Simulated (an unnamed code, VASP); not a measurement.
## C: VASP beside the unnamed code

```
C
1.0
    -2.52302    2.52302    1.43540
     2.52302   -2.52302    1.43540
     2.52302    2.52302   -1.43540
C
6
Direct
  0.50000 0.50000 0.00000
  0.25000 0.75000 0.50000
  0.80331 0.62500 0.67831
  0.94669 0.12500 0.32169
  0.37500 0.19669 0.32169
  0.87500 0.05331 0.67831
```

Alike in both runs: functional PBE; k mesh 8 × 8 × 8; occupations gaussian, width 0.1 eV; no spin polarisation.

The unnamed code relaxed the structure, and its values are those at the end. VASP's run is a single point on that final structure, the one shown.

```csv
,VASP,unnamed code
version,VASP 6.6.1,unnamed code
potentials or method,"VASP PAW PBE potentials, release 64 (C_h)","scalar-relativistic, plane waves, PAW"
plane-wave cutoff (eV),1300,420
valence electrons in the cell,24,24
```

The unnamed code gave:

```
gap on the k mesh at the Fermi level (eV) : 1.41
least direct gap on the mesh (eV)         : 2.73
pressure (GPa)                            : 0.0
```

**Question.** What did VASP give for the same quantities?

**Answer.** gap on the k mesh at the Fermi level (eV): 1.41; least direct gap on the mesh (eV): 2.73; pressure (GPa): -0.1.

Cost of the runs:

- unnamed code: 139 s of wall time on 1 thread of an Intel Xeon at 2.5 GHz (Skylake/Cascade Lake), started by `dft run input.yaml --threads 1 --pin off --max-ram 2560MiB --backend cpu --events-out ev --progress --plain --runs-dir out`.

Each time is that of a single run on a host shared with other jobs, which can slow it. The unnamed code's time covers its whole relaxation, of 11 steps. The unnamed code was a development build.
